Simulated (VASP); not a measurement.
RaS, 2 atoms in the cell. It takes space group P-6m2 (No. 187, hexagonal). The conventional cell has a = 4.494 Å, b = 4.494 Å, c = 4.087 Å, α = 90.00°, β = 90.00°, γ = 120.00°. Ra (site symmetry -6m2) has 6 S at 3.30 Å and 2 Ra at 4.09 Å within 4.3 Å. S (site symmetry -6m2) has 6 Ra at 3.30 Å and 2 S at 4.09 Å within 4.3 Å. 

* Program: VASP 6.6.1
* Task: single point
* Functional: PBE
* Potentials or basis: VASP PAW PBE potentials, release 64 (Ra_sv, S)
* Cutoff: 500 eV
* k mesh: 6 × 6 × 6
* Occupations: gaussian, width 0.05 eV
* Spin: no spin polarisation
* Dipole correction: no
* Further INCAR settings: ALGO = Normal; EDIFF = 1e-06; NBANDS = 15

Potentials or basis: VASP PAW PBE potentials, release 64 (Ra_sv, S).

Run with:

```console
$ cat potpaw_PBE.64/Ra_sv/POTCAR potpaw_PBE.64/S/POTCAR > POTCAR
$ mpirun -np 1 vasp_std > vasp.out
```

Hardware: 1 thread of AMD EPYC 9R45 96-Core Processor (Zen 5), on a shared host.

Estimate the wall time of this run.

Run time: 24 s on 1 thread of AMD EPYC 9R45 96-Core Processor (Zen 5), with other jobs on the host, peak memory 0.18 GiB. Counts: scf iterations 14, k points 28.
